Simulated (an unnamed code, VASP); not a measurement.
**One calculation of PtS2, two programs**

Contents of INCAR:

```
SYSTEM = PtS2
ALGO = Normal
EDIFF = 1E-7
ENCUT = 520
GGA = PE
ISIF = 2
ISMEAR = 0
LASPH = .TRUE.
LCHARG = .FALSE.
LREAL = .FALSE.
LWAVE = .FALSE.
NBANDS = 18
NELM = 80
PREC = Accurate
SIGMA = 0.05
```

KPOINTS

```
k-points
0
G
  12 12 8
  0 0 0
```

Contents of POSCAR:

```
PtS2
1.0
    3.6014142432      0.0000000000      0.0000000000
   -1.8007071216      3.1189162241      0.0000000000
    0.0000000000      0.0000000000      4.6680954840
Pt S
1 2
Direct
    0.0000000000      0.0000000000      0.0000000000
    0.3333333333      0.6666666667      0.3107657017
    0.6666666667      0.3333333333      0.6892342983
```

Input for the unnamed code:

```yaml
crystal:
  lattice:
    - [3.6014142432, 0.0, 0.0]
    - [-1.8007071216, 3.1189162241, 0.0]
    - [0.0, 0.0, 4.668095484]
  atoms:
    - { symbol: Pt, position: [0.0, 0.0, 0.0] }
    - { symbol: S, position: [0.3333333333, 0.6666666667, 0.3107657017] }
    - { symbol: S, position: [0.6666666667, 0.3333333333, 0.6892342983] }
basis:
  ecutwfc: 420
kpoints:
  mp_grid: { grid: [12, 12, 8] }
hamiltonian:
  xc: pbe
scf:
  occupations: { method: gaussian, width: 0.05 }
output:
  forces: true
  stress: true
  eigenvalues: true
  populations: true
```

Alike in both runs: task single point; functional PBE; k mesh 12 × 12 × 8; occupations gaussian, width 0.05 eV; no spin polarisation.

|  | VASP | unnamed code |
| --- | --- | --- |
| version | VASP 6.6.1 | unnamed code |
| potentials or method | VASP PAW PBE potentials, release 64 (Pt, S) | scalar-relativistic, plane waves, PAW |
| plane-wave cutoff (eV) | 520 | 420 |
| valence electrons in the cell | 22 | 30 |

|  | VASP | unnamed code | unnamed code less VASP |
| --- | --- | --- | --- |
| gap on the k mesh at the Fermi level (eV) | none | none | - |
| pressure (GPa) | -9.5 | -9.2 | +0.27 |
| traceless stress, the component that is largest in VASP (GPa) | -3.17 | -3.22 | -0.043 |
| rms of the force components (eV/Å) | 1.138 | 1.129 | -0.0085 |

Atom by atom the forces differ by 0.009 eV/Å (rms over components). A gap of «none» marks a metal or a gap that the smearing closes. VASP's potentials hold 22 valence electrons a cell and the unnamed code's 30, so a difference there can come from the potentials and not from the codes.

Spin-orbit coupling is off throughout.

Cost of the runs:

- unnamed code: 20 s of wall time on 1 thread (processor not recorded), started by `dft run input.yaml --threads 1 --pin off --max-ram 1331MiB --backend cpu --events-out ev --progress --plain --runs-dir out`.

Each time is that of a single run on a host shared with other jobs, which can slow it. A time includes anything else that the run computed. The unnamed code was a development build. These times show the scale of the cost.
